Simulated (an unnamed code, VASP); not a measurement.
# La4O: VASP beside the unnamed code

```
La O
1.0
    -4.70622    4.70622    1.91404
     4.70622   -4.70622    1.91404
     4.70622    4.70622   -1.91404
La O
4 1
Direct
  0.50000 0.75573 0.25573
  0.50000 0.24427 0.74427
  0.75573 0.50000 0.25573
  0.24427 0.50000 0.74427
  0.50000 0.50000 0.00000
```

Alike in both runs: functional PBE; k mesh 4 × 4 × 4; occupations gaussian, width 0.1 eV; no spin polarisation.

The unnamed code relaxed the structure, and its values are those at the end. VASP's run is a single point on that final structure, the one shown.

|  | VASP | unnamed code |
| --- | --- | --- |
| version | VASP 6.6.1 | unnamed code |
| potentials or method | VASP PAW PBE potentials, release 64 (La, O) | scalar-relativistic, plane waves, PAW |
| plane-wave cutoff (eV) | 520 | 420 |
| valence electrons in the cell | 50 | 50 |

|  | VASP | unnamed code | unnamed code less VASP |
| --- | --- | --- | --- |
| gap on the k mesh at the Fermi level (eV) | none | none | - |
| pressure (GPa) | 0.1 | 0.1 | +0.02 |

A gap of «none» marks a metal or a gap that the smearing closes.

The k mesh is coarse, so the values compare programs but aren't converged. Spin-orbit coupling is off throughout.

Run times:

|  | VASP | unnamed code |
| --- | --- | --- |
| wall time | not given | 270 s |
| run on | 1 core | 1 thread |
| processor | Intel Xeon 8259CL | Intel Xeon at 2.5 GHz (Skylake/Cascade Lake) |
| launch command | `mpirun -np 1 vasp_std > vasp.out` | `dft run input.yaml --threads 1 --pin off --max-ram 2560MiB --backend cpu --events-out ev --progress --plain --runs-dir out` |

Each time is that of a single run on a host shared with other jobs, which can slow it. The unnamed code's time covers its whole relaxation, of 21 steps. The unnamed code was a development build. These times show the scale of the cost.
